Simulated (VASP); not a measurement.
# Ru2Pt (I4/mmm) in VASP: relaxation of cell and atoms with PBE

Aim: the relaxation of cell and atoms of Ru2Pt with PBE.

All numbers are computed with VASP 6.6.1; they aren't measurements. Logs are shortened: lines on timing, memory, paths and dates and some standing lists are left out, and cuts for length are marked.

### Step 1. The cell of the first run

Symmetry: I4/mmm, No. 139, tetragonal system. Conventional cell: a = 2.722 Å, b = 2.722 Å, c = 11.660 Å, α = 90.00°, β = 90.00°, γ = 90.00°. Within 3.4 Å of Ru (site symmetry 4mm) lie 8 Ru at 2.60 to 2.72 Å and 4 Pt at 2.80 Å. Within 3.6 Å of Pt (site symmetry 4/mmm) lie 4 Pt at 2.72 Å and 8 Ru at 2.80 Å.

### Step 2. Relaxation of cell and atoms, PBE

Input file INCAR:

```
PREC = Accurate ; ENCUT = 500
EDIFF = 1E-7 ; ISMEAR = 0
SIGMA = 0.1 ; LREAL = False
LASPH = True ; NELM = 120
ALGO = Normal ; ISIF = 3
LWAVE = False ; LCHARG = False
GGA = PE ; IBRION = 2
NSW = 80 ; EDIFFG = -0.001
GGA_COMPAT = False ; NELMIN = 4
KPAR = 8
```

Input file KPOINTS:

```
Automatic mesh
0
Gamma
  20 20 20
```

Input file POSCAR:

```
Ru2Pt
1.0
   -1.3611576307      1.3611576307      5.8301309285
    1.3611576307     -1.3611576307      5.8301309285
    1.3611576307      1.3611576307     -5.8301309285
Ru Pt
2 1
Direct
    0.3250355099      0.3250355099      0.0000000000
    0.6749644901      0.6749644901      0.0000000000
    0.0000000000      0.0000000000      0.0000000000
```

Potentials or basis: VASP PAW PBE potentials, release 64 (Ru_pv, Pt).

On the command line:

```bash
cat potpaw_PBE.64/Ru_pv/POTCAR potpaw_PBE.64/Pt/POTCAR > POTCAR
mpirun -np 8 vasp_std > vasp.out
```

OUTCAR:

```text
PREC = Accurate
   ENCUT = 500
   EDIFF = 1E-7
   ISMEAR = 0
   LREAL = False
   LASPH = True
   NELM = 120
   ISIF = 3
   GGA = PE
   IBRION = 2
   NSW = 80
   EDIFFG = -0.001
   NELMIN = 4

 ion  position               nearest neighbor table
   1  0.325  0.325  0.000-   2 2.60   2 2.60   2 2.60   2 2.60   3 2.80   3 2.80   3 2.80   3 2.80

   2  0.675  0.675  0.000-   1 2.60   1 2.60   1 2.60   1 2.60   3 2.80   3 2.80   3 2.80   3 2.80

   3  0.000  0.000  0.000-   2 2.80   2 2.80   2 2.80   1 2.80   2 2.80   1 2.80   1 2.80   1 2.80

  LATTYP: Found a body centered tetragonal cell.
 ALAT       =     2.7223152614
 C/A-ratio  =     4.2832151082

  Lattice vectors:

 A1 = (  -1.3611576307,   1.3611576307,   5.8301309285)
 A2 = (   1.3611576307,  -1.3611576307,   5.8301309285)
 A3 = (   1.3611576307,   1.3611576307,  -5.8301309285)

Analysis of symmetry for initial positions (statically):
=====================================================================
 Subroutine PRICEL returns:
 Original cell was already a primitive cell.

 Routine SETGRP: Setting up the symmetry group for a
 body centered tetragonal supercell.

 Subroutine GETGRP returns: Found 16 space group operations
 (whereof 16 operations were pure point group operations)
 out of a pool of 16 trial point group operations.

The static configuration has the point symmetry D_4h.

Analysis of symmetry for dynamics (positions and initial velocities):
=====================================================================
 Subroutine PRICEL returns:
 Original cell was already a primitive cell.

 Routine SETGRP: Setting up the symmetry group for a
 body centered tetragonal supercell.

 Subroutine GETGRP returns: Found 16 space group operations
 (whereof 16 operations were pure point group operations)
 out of a pool of 16 trial point group operations.

The dynamic configuration has the point symmetry D_4h.

 Subroutine INISYM returns: Found 16 space group operations
 (whereof 16 operations are pure point group operations),
 and found     1 'primitive' translations

----------------------------------------------------------------------------------------

                                     Primitive cell

  volume of cell :      43.2071

  direct lattice vectors                    reciprocal lattice vectors
    -1.361157631  1.361157631  5.830130929     0.000000000  0.367334384  0.085761367
     1.361157631 -1.361157631  5.830130929     0.367334384  0.000000000  0.085761367
     1.361157631  1.361157631 -5.830130929     0.367334384  0.367334384  0.000000000

  length of vectors
     6.139700875  6.139700875  6.139700875     0.377212887  0.377212887  0.519489268

  position of ions in fractional coordinates (direct lattice)
     0.325035510  0.325035510  0.000000000
     0.674964490  0.674964490  0.000000000
     0.000000000  0.000000000  0.000000000

  ion indices of the primitive-cell ions
   primitive index   ion index
                 1           1
                 2           2
                 3           3

----------------------------------------------------------------------------------------

 KPOINTS: Automatic mesh

Automatic generation of k-mesh.
 Grid dimensions read from file:
 generate k-points for:   20   20   20

 Generating k-lattice:

  Cartesian coordinates                     Fractional coordinates (reciprocal lattice)
     0.000000000  0.018366719  0.004288068     0.050000000  0.000000000 -0.000000000
     0.018366719  0.000000000  0.004288068     0.000000000  0.050000000 -0.000000000
     0.018366719  0.018366719  0.000000000     0.000000000  0.000000000  0.050000000

  Length of vectors
     0.018860644  0.018860644  0.025974463

  Shift w.r.t. Gamma in fractional coordinates (k-lattice)
     0.000000000  0.000000000  0.000000000

 Subroutine IBZKPT returns following result:
 ===========================================

 Found    641 irreducible k-points:

 Following reciprocal coordinates:
            Coordinates               Weight
  0.000000  0.000000  0.000000      1.000000
  0.050000  0.000000  0.000000      8.000000
  0.100000  0.000000  0.000000      8.000000
  0.150000 -0.000000  0.000000      8.000000
  0.200000  0.000000  0.000000      8.000000
  0.250000 -0.000000  0.000000      8.000000
[... 16 lines left out ...]
 -0.400000  0.050000 -0.000000     16.000000
 -0.350000  0.050000  0.000000     16.000000
 [... further k-points ...]
   k-points           NKPTS =    641   k-points in BZ     NKDIM =    641   number of bands    NBANDS=     23
   number of dos      NEDOS =    301   number of ions     NIONS =      3
   total plane-waves  NPLWV = 110592
   dimension x,y,z NGX =    48 NGY =   48 NGZ =   48
   dimension x,y,z NGXF=    96 NGYF=   96 NGZF=   96
   ions per type =               2   1
   NGX,Y,Z   is equivalent  to a cutoff of  13.00, 13.00, 13.00 a.u.
   NGXF,Y,Z  is equivalent  to a cutoff of  25.99, 25.99, 25.99 a.u.
 SYSTEM =  unknown system
   PREC   = accura    normal or accurate (medium, high low for compatibility)
   ISTART =      0    job   : 0-new  1-cont  2-samecut
   ICHARG =      2    charge: 1-file 2-atom 10-const
   ISPIN  =      1    spin polarized calculation?
   LNONCOLLINEAR =      F non collinear calculations
   LSORBIT =      F    spin-orbit coupling
   LASPH  =      T    aspherical Exc in radial PAW
   ENCUT  =  500.0 eV  36.75 Ry    6.06 a.u.  11.19 11.19 11.19*2*pi/ulx,y,z
   NELM   =    120;   NELMIN=  4; NELMDL= -5     # of ELM steps
   EDIFF  = 0.1E-06   stopping-criterion for ELM
   LREAL  =      F    real-space projection
   EDIFFG = -.1E-02   stopping-criterion for IOM
   NSW    =     80    number of steps for IOM
   IBRION =      2    ionic relax: 0-MD 1-quasi-New 2-CG
   NFREE  =      1    steps in history (QN), initial steepest desc. (CG)
   ISIF   =      3    stress and relaxation
   ISYM   =      2    0-nonsym 1-usesym 2-fastsym
   POTIM  = 0.5000    time-step for ionic-motion
   TEBEG  =    0.0;   TEEND  =   0.0 temperature during run
   PSTRESS=    0.0 pullay stress
   NELECT =      38.0000    total number of electrons
   NUPDOWN=      -1.0000    fix difference up-down
   EMIN   =  10.00;   EMAX   =-10.00  energy-range for DOS
   EFERMI =   0.00;   METHOD = LEGACY
   ISMEAR =     0;   SIGMA  =   0.10  broadening in eV -4-tet -1-fermi 0-gaus
   EFERMI_NEDOS =   21; number of points for ismear=-14 and -15
   IALGO  =     38    algorithm
   IMIX   =      4    mixing-type and parameters
     AMIX     =   0.40;   BMIX     =  1.00
     AMIX_MAG =   1.60;   BMIX_MAG =  1.00
  volume/ion in A,a.u.               =      14.40        97.19
  Fermi-wavevector in a.u.,A,eV,Ry     =   1.568499  2.964034 33.472916  2.460190
  Thomas-Fermi vector in A             =   2.670521
   LORBIT       =      0    0 simple, 1 ext, 2 COOP (PROOUT), +10 PAW based schemes
   GGA     = PE    functional components
   LHFCALC =     F    Hartree Fock is set to
   AEXX    =    0.0000 exact exchange contribution
   IVDW    =     0    specifies the selected vdW correction
   LEPSILON=     F    determine dielectric tensor
   LRPA    =     F    only Hartree local field effects (RPA)
 conjugate gradient relaxation of ions
 non-spin polarized calculation
 Gauss-broadening in eV      SIGMA  =   0.10
  energy-cutoff  :      500.00
  volume of cell :       43.21
 maximum number of plane-waves:      1118
 NGX is ok and might be reduce to    48

--------------------------------------- Ionic step        1  -------------------------------------------

 number of electron      37.9999997 magnetization

 Free energy of the ion-electron system (eV)
  ---------------------------------------------------
  ext. energy  EPLUGINS =         0.00000000
  ---------------------------------------------------
  free energy    TOTEN  =       -24.61154823 eV

  energy without entropy =      -24.59959971  energy(sigma->0) =      -24.60557397

------------------------ aborting loop because EDIFF is reached ----------------------------------------

  FORCE on cell =-STRESS in cart. coord.  units (eV):
  Direction    XX          YY          ZZ          XY          YZ          ZX
  --------------------------------------------------------------------------------------
  -------------------------------------------------------------------------------------
  Total       -0.0973391     -0.0973391     -0.0437506      0.0000000      0.0000000      0.0000000
  in kB       -3.6094632     -3.6094632     -1.6223310      0.0000000      0.0000000      0.0000000
  external PRESSURE =      -2.9470858 kB  Pullay stress =       0.0000000 kB
[... 207 lines left out ...]
  energy  without entropy=      -24.5996904181  energy(sigma->0) =      -24.60565572

--------------------------------------- Ionic step        7  -------------------------------------------

 number of electron      37.9999997 magnetization

 Free energy of the ion-electron system (eV)
  ---------------------------------------------------
  ext. energy  EPLUGINS =         0.00000000
  ---------------------------------------------------
  free energy    TOTEN  =       -24.61162103 eV

  energy without entropy =      -24.59969059  energy(sigma->0) =      -24.60565581

 E-fermi :  12.0045     XC(G=0): -13.7588

 val. band max:       12.0039664030   @ k =  -0.2500   0.4000   0.0500
 cond. band min:      12.0045276064   @ k =   0.2000   0.2000   0.0000
 fundamental gap:      0.0005612033
 Fermi energy:        12.0045209476

 k-point     1 :       0.0000    0.0000    0.0000
  band No.  band energies     occupation
      1     -31.3330      2.00000
      2     -30.9051      2.00000
      3     -30.9051      2.00000
      4     -30.7529      2.00000
      5     -30.6177      2.00000
      6     -30.6177      2.00000
[... 613 lines left out ...]
     22      13.2341      0.00000
     23      14.3140      0.00000

 [... further k-points ...]

------------------------ aborting loop because EDIFF is reached ----------------------------------------

  FORCE on cell =-STRESS in cart. coord.  units (eV):
  Direction    XX          YY          ZZ          XY          YZ          ZX
  --------------------------------------------------------------------------------------
  -------------------------------------------------------------------------------------
  Total       -0.0007375     -0.0007375     -0.0017487      0.0000000      0.0000000      0.0000000
  in kB       -0.0273787     -0.0273787     -0.0649156      0.0000000      0.0000000      0.0000000
  external PRESSURE =      -0.0398910 kB  Pullay stress =       0.0000000 kB
[... 18 lines left out ...]
  FREE ENERGIE OF THE ION-ELECTRON SYSTEM (eV)
  ---------------------------------------------------
  free  energy   TOTEN  =       -24.6116210328 eV

  energy  without entropy=      -24.5996905859  energy(sigma->0) =      -24.60565581

 reached required accuracy - stopping structural energy minimisation
```

It took 13 min on 8 MPI ranks of Intel Xeon Platinum 8488C (Sapphire Rapids), shared host; peak memory 0.81 GiB.

What came out:

| Item | Value |
| --- | --- |
| Free energy | -24.6116 eV |
| Relaxed volume | 14.39 Å³/atom |
| Relaxed cell | a = 6.140 Å, b = 6.140 Å, c = 6.140 Å, α = 154.40°, β = 154.40°, γ = 36.52° |
| Space group after relaxing (to 0.1 Å) | I4/mmm (No. 139) |
| Energy gained by relaxing | 0.0 meV/atom |
| Ionic steps | 7 |
| Pressure after relaxing | 0.0 GPa |
| Band gap on the k mesh | zero (bands 19 and 20 overlap by 2.37 eV) |

Final structure:
```
Ru Pt
1.0
    -1.36035    1.36035    5.83057
     1.36035   -1.36035    5.83057
     1.36035    1.36035   -5.83057
Ru Pt
2 1
Direct
  0.32511 0.32511 0.00000
  0.67489 0.67489 0.00000
  0.00000 0.00000 0.00000
```

Caveat: spin-orbit coupling is left out, which moves the levels of the heavy elements.
